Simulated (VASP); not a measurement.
Write the native input for VASP 6.6.1 that does the following.

| Property | Result |
| --- | --- |
| Task | single point |
| Functional | PBE |
| Potentials or basis | VASP PAW PBE potentials, release 64 (Ra_sv, H) |
| Cutoff | 500 eV |
| k mesh | 8 × 8 × 8 |
| Occupations | gaussian, width 0.05 eV |
| Spin | no spin polarisation |
| Dipole correction | no |
| Further INCAR settings | ALGO = Normal; EDIFF = 1e-06; NBANDS = 13 |

The structure of RaH2 lies in POSCAR:

```
RaH2
1.0
   -2.2747214906      2.2747214906      3.2108793311
    2.2747214906     -2.2747214906      3.2108793311
    2.2747214906      2.2747214906     -3.2108793311
Ra H
1 2
Direct
    0.0000000000      0.0000000000      0.0000000000
    0.7500000000      0.2500000000      0.5000000000
    0.2500000000      0.7500000000      0.5000000000
```

One way to write it, as run:

INCAR

```
SYSTEM = RaH2
PREC = Accurate
ENCUT = 500
EDIFF = 1E-6
ISMEAR = 0
SIGMA = 0.05
LREAL = .False.
LASPH = .True.
NELM = 120
ALGO = Normal
ISIF = 2
LWAVE = .False.
LCHARG = .False.
GGA = PE
NBANDS = 13
GGA_COMPAT = .False.
```

KPOINTS

```
regular mesh
0
Gamma
  8 8 8
  0 0 0
```

Potentials or basis: VASP PAW PBE potentials, release 64 (Ra_sv, H).

Launch:

```console
$ cat potpaw_PBE.64/Ra_sv/POTCAR potpaw_PBE.64/H/POTCAR > POTCAR
$ mpirun -np 1 vasp_std > vasp.out
```

Results of the run:

```
Pressure               : 1.5 GPa
Band gap on the k mesh : 1.59 eV (least direct gap 1.67 eV)
```

Caveat: spin-orbit coupling is left out, which moves the levels of the heavy elements.

Wall time 3.6 min on 1 thread of Intel Xeon 8259CL, with other jobs on the host, peak memory 0.25 GiB.
